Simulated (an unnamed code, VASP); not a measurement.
# One calculation of Ag, two programs

```
CELL_PARAMETERS angstrom
1.45173 -2.51809 0.00000
1.45173 2.51809 0.00000
0.00000 0.00000 4.74397
ATOMIC_POSITIONS crystal
Ag 0.66639 0.33361 0.25000
Ag 0.33361 0.66639 0.75000
```

Alike in both runs: functional r2SCAN; k mesh 16 × 16 × 10; occupations gaussian, width 0.1 eV; no spin polarisation.

The unnamed code relaxed the structure, and its values are those at the end. VASP's run is a single point on that final structure, the one shown.

```csv
,VASP,unnamed code
version,VASP 6.6.1,unnamed code
potentials or method,"VASP PAW PBE potentials, release 64 (Ag)","scalar-relativistic, plane waves, PAW"
plane-wave cutoff (eV),520,500
valence electrons in the cell,22,38
```

The unnamed code gave:

```
gap on the k mesh at the Fermi level (eV) : none
pressure (GPa)                            : 0.0
```

Q: Which values does VASP return?

A: gap on the k mesh at the Fermi level (eV): none; pressure (GPa): 0.1.

VASP's potentials were made for PBE, not for r2SCAN. A gap of «none» marks a metal or a gap that the smearing closes. The functional is the same, so the differences come from potentials, cutoffs and numerics. VASP's potentials hold 22 valence electrons a cell and the unnamed code's 38, so a difference there can come from the potentials and not from the codes.

Run times:

- unnamed code: 5.7 min of wall time on 1 thread of an Intel Xeon at 2.5 GHz (Skylake/Cascade Lake), started by `dft run input.yaml --threads 1 --pin off --max-ram 2560MiB --backend cpu --events-out ev --progress --plain --runs-dir out`.

Each run was timed once on a host shared with other jobs, which can slow it. The unnamed code's time covers its whole relaxation, of 5 steps. The unnamed code was a development build.
